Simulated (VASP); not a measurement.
## Al95BN96 (a cell with a defect): relaxation of the atoms with PBE

System: Al95BN96 (a cell with a defect).

```
Al N B
1.0
    12.51903    0.00000    0.00000
    -6.25951   10.84180    0.00000
     0.00000    0.00000   15.05221
Al N B
95 96 1
Direct
  0.16667 0.08333 0.16641
  0.08333 0.16667 0.33308
  0.16667 0.08333 0.49975
  0.08333 0.16667 0.66641
  0.16667 0.08333 0.83308
  0.08333 0.16667 0.99975
  0.16667 0.33333 0.16641
  0.08333 0.41667 0.33308
  0.16667 0.33333 0.49975
  0.08333 0.41667 0.66641
  0.16667 0.33333 0.83308
  0.08333 0.41667 0.99975
  0.16667 0.58333 0.16641
  0.08333 0.66667 0.33308
  0.16667 0.58333 0.49975
  0.08333 0.66667 0.66641
  0.16667 0.58333 0.83308
  0.08333 0.66667 0.99975
  0.16667 0.83333 0.16641
  0.08333 0.91667 0.33308
  0.16667 0.83333 0.49975
  0.08333 0.91667 0.66641
  0.16667 0.83333 0.83308
  0.08333 0.91667 0.99975
  0.41667 0.08333 0.16641
  0.33333 0.16667 0.33308
  0.41667 0.08333 0.49975
  0.33333 0.16667 0.66641
  0.41667 0.08333 0.83308
  0.33333 0.16667 0.99975
  0.41667 0.33333 0.16641
  0.33333 0.41667 0.33308
  0.41667 0.33333 0.49975
  0.33333 0.41667 0.66641
  0.41667 0.33333 0.83308
  0.33333 0.41667 0.99975
  0.41667 0.58333 0.16641
  0.33333 0.66667 0.33308
  0.41667 0.58333 0.49975
  0.33333 0.66667 0.66641
  0.41667 0.58333 0.83308
  0.33333 0.66667 0.99975
  0.41667 0.83333 0.16641
  0.33333 0.91667 0.33308
  0.41667 0.83333 0.49975
  0.33333 0.91667 0.66641
  0.41667 0.83333 0.83308
  0.33333 0.91667 0.99975
  0.66667 0.08333 0.16641
  0.58333 0.16667 0.33308
  0.66667 0.08333 0.49975
  0.58333 0.16667 0.66641
  0.66667 0.08333 0.83308
  0.58333 0.16667 0.99975
  0.66667 0.33333 0.16641
  0.58333 0.41667 0.33308
  0.66667 0.33333 0.49975
  0.58333 0.41667 0.66641
  0.66667 0.33333 0.83308
  0.58333 0.41667 0.99975
  0.66667 0.58333 0.16641
  0.58333 0.66667 0.33308
  0.58333 0.66667 0.66641
  0.66667 0.58333 0.83308
  0.58333 0.66667 0.99975
  0.66667 0.83333 0.16641
  0.58333 0.91667 0.33308
  0.66667 0.83333 0.49975
  0.58333 0.91667 0.66641
  0.66667 0.83333 0.83308
  0.58333 0.91667 0.99975
  0.91667 0.08333 0.16641
  0.83333 0.16667 0.33308
  0.91667 0.08333 0.49975
  0.83333 0.16667 0.66641
  0.91667 0.08333 0.83308
  0.83333 0.16667 0.99975
  0.91667 0.33333 0.16641
  0.83333 0.41667 0.33308
  0.91667 0.33333 0.49975
  0.83333 0.41667 0.66641
  0.91667 0.33333 0.83308
  0.83333 0.41667 0.99975
  0.91667 0.58333 0.16641
  0.83333 0.66667 0.33308
  0.91667 0.58333 0.49975
  0.83333 0.66667 0.66641
  0.91667 0.58333 0.83308
  0.83333 0.66667 0.99975
  0.91667 0.83333 0.16641
  0.83333 0.91667 0.33308
  0.91667 0.83333 0.49975
  0.83333 0.91667 0.66641
  0.91667 0.83333 0.83308
  0.83333 0.91667 0.99975
  0.16667 0.08333 0.29359
  0.08333 0.16667 0.12692
  0.16667 0.08333 0.62692
  0.08333 0.16667 0.46025
  0.16667 0.08333 0.96025
  0.08333 0.16667 0.79359
  0.16667 0.33333 0.29359
  0.08333 0.41667 0.12692
  0.16667 0.33333 0.62692
  0.08333 0.41667 0.46025
  0.16667 0.33333 0.96025
  0.08333 0.41667 0.79359
  0.16667 0.58333 0.29359
  0.08333 0.66667 0.12692
  0.16667 0.58333 0.62692
  0.08333 0.66667 0.46025
  0.16667 0.58333 0.96025
  0.08333 0.66667 0.79359
  0.16667 0.83333 0.29359
  0.08333 0.91667 0.12692
  0.16667 0.83333 0.62692
  0.08333 0.91667 0.46025
  0.16667 0.83333 0.96025
  0.08333 0.91667 0.79359
  0.41667 0.08333 0.29359
  0.33333 0.16667 0.12692
  0.41667 0.08333 0.62692
  0.33333 0.16667 0.46025
  0.41667 0.08333 0.96025
  0.33333 0.16667 0.79359
  0.41667 0.33333 0.29359
  0.33333 0.41667 0.12692
  0.41667 0.33333 0.62692
  0.33333 0.41667 0.46025
  0.41667 0.33333 0.96025
  0.33333 0.41667 0.79359
  0.41667 0.58333 0.29359
  0.33333 0.66667 0.12692
  0.41667 0.58333 0.62692
  0.33333 0.66667 0.46025
  0.41667 0.58333 0.96025
  0.33333 0.66667 0.79359
  0.41667 0.83333 0.29359
  0.33333 0.91667 0.12692
  0.41667 0.83333 0.62692
  0.33333 0.91667 0.46025
  0.41667 0.83333 0.96025
  0.33333 0.91667 0.79359
  0.66667 0.08333 0.29359
  0.58333 0.16667 0.12692
  0.66667 0.08333 0.62692
  0.58333 0.16667 0.46025
  0.66667 0.08333 0.96025
  0.58333 0.16667 0.79359
  0.66667 0.33333 0.29359
  0.58333 0.41667 0.12692
  0.66667 0.33333 0.62692
  0.58333 0.41667 0.46025
  0.66667 0.33333 0.96025
  0.58333 0.41667 0.79359
  0.66667 0.58333 0.29359
  0.58333 0.66667 0.12692
  0.66667 0.58333 0.62692
  0.58333 0.66667 0.46025
  0.66667 0.58333 0.96025
  0.58333 0.66667 0.79359
  0.66667 0.83333 0.29359
  0.58333 0.91667 0.12692
  0.66667 0.83333 0.62692
  0.58333 0.91667 0.46025
  0.66667 0.83333 0.96025
  0.58333 0.91667 0.79359
  0.91667 0.08333 0.29359
  0.83333 0.16667 0.12692
  0.91667 0.08333 0.62692
  0.83333 0.16667 0.46025
  0.91667 0.08333 0.96025
  0.83333 0.16667 0.79359
  0.91667 0.33333 0.29359
  0.83333 0.41667 0.12692
  0.91667 0.33333 0.62692
  0.83333 0.41667 0.46025
  0.91667 0.33333 0.96025
  0.83333 0.41667 0.79359
  0.91667 0.58333 0.29359
  0.83333 0.66667 0.12692
  0.91667 0.58333 0.62692
  0.83333 0.66667 0.46025
  0.91667 0.58333 0.96025
  0.83333 0.66667 0.79359
  0.91667 0.83333 0.29359
  0.83333 0.91667 0.12692
  0.91667 0.83333 0.62692
  0.83333 0.91667 0.46025
  0.91667 0.83333 0.96025
  0.83333 0.91667 0.79359
  0.66667 0.58333 0.49975
```

| Property | Result |
| --- | --- |
| Program | VASP 6.6.1 |
| Task | relaxation of the atoms |
| Functional | PBE |
| Potentials or basis | VASP PAW PBE potentials, release 64 (Al, N, B) |
| Cutoff | 520 eV |
| k mesh | 1 × 1 × 1 |
| Occupations | gaussian, width 0.01 eV |
| Spin | no spin polarisation |
| Dipole correction | no |
| Further INCAR settings | LREAL = Auto; ALGO = Normal; EDIFF = 1e-07; IBRION = 2; EDIFFG = -0.03; NSW = 100 |

```json
{
  "Energy gained by relaxing": "7.7 meV/atom",
  "Ionic steps": "12",
  "Pressure after relaxing": "-1.2 GPa",
  "Largest force after relaxing": "0.028 eV/Å",
  "Band gap on the k mesh": "4.00 eV"
}
```

Stress tensor (GPa, compression positive):
```
-1.11  0.00  0.00
 0.00 -1.11  0.00
 0.00  0.00 -1.46
```

Step by step:
```csv
step,energy change (eV),largest force (eV/Å),pressure (GPa)
1,0.0000,2.6617,-0.93
2,-1.0247,1.1362,-1.12
3,-1.2021,0.8377,-1.16
4,-1.3751,0.4742,-1.22
5,-1.3942,0.3876,-1.21
6,-1.4570,0.1617,-1.22
7,-1.4571,0.1523,-1.22
8,-1.4726,0.0838,-1.22
9,-1.4728,0.0802,-1.22
10,-1.4790,0.0426,-1.22
11,-1.4791,0.0454,-1.22
12,-1.4814,0.0284,-1.22
```

Levels at points of the mesh, in eV from the valence-band top:
```csv
k point,band 381,band 382,band 383,band 384,band 385,band 386,band 387,band 388
"(0.00, 0.00, 0.00)",-0.35,-0.20,-0.20,0.00,4.00,4.78,4.84,4.87
```

Run time: 50 min on 8 MPI ranks on Intel(R) Xeon(R) Platinum 8259CL CPU @ 2.50GHz (Skylake/Cascade Lake), on a shared host, peak memory 0.48 GiB a rank.

Caveat: the k points lie up to 0.58 Å⁻¹ apart.
